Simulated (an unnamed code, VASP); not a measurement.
# One calculation of BN, two programs

```
B N
1.0
     2.54397    0.00000    0.00000
    -1.27198    2.20314    0.00000
     0.00000    0.00000    4.20774
B N
2 2
Direct
  0.66667 0.33333 0.99980
  0.33333 0.66667 0.49980
  0.60259 0.20518 0.60110
  0.26926 0.53852 0.10110
```

Change from the starting cell: all N atoms moved +0.300 Å, as atom 3 towards its neighbour atom 2 (B) at 1.561 Å.

Alike in both runs: task single point; functional r2SCAN; k mesh 12 × 12 × 6; occupations gaussian, width 0.05 eV; no spin polarisation.

|  | VASP | unnamed code |
| --- | --- | --- |
| version | VASP 6.6.1 | unnamed code |
| potentials or method | VASP PAW PBE potentials, release 64 (B, N) | scalar-relativistic, plane waves, PAW |
| plane-wave cutoff (eV) | 520 | 500 |
| valence electrons in the cell | 16 | 16 |

|  | VASP | unnamed code | unnamed code less VASP |
| --- | --- | --- | --- |
| gap on the k mesh at the Fermi level (eV) | 4.43 | 4.43 | -0.003 |
| least direct gap on the mesh (eV) | 6.52 | 6.51 | -0.008 |
| rms of the force components (eV/Å) | 5.890 | 5.902 | +0.0116 |

VASP's potentials were made for PBE, not for r2SCAN. Atom by atom the forces differ by 0.013 eV/Å (rms over components).

Time and hardware:

|  | VASP | unnamed code |
| --- | --- | --- |
| wall time | not given | 16 s |
| run on | 1 core | 1 thread |
| processor | Intel Xeon 8259CL | Arm Neoverse V2 |
| launch command | `mpirun -np 1 vasp_std > vasp.out` | `dft run input.yaml --threads 1 --pin off --max-ram 2560MiB --backend cpu --events-out ev --progress --plain --runs-dir out` |

Each run was timed once on a shared host, so it is rough. A time includes anything else that the run computed. The unnamed code was a development build. These times show the scale of the cost.
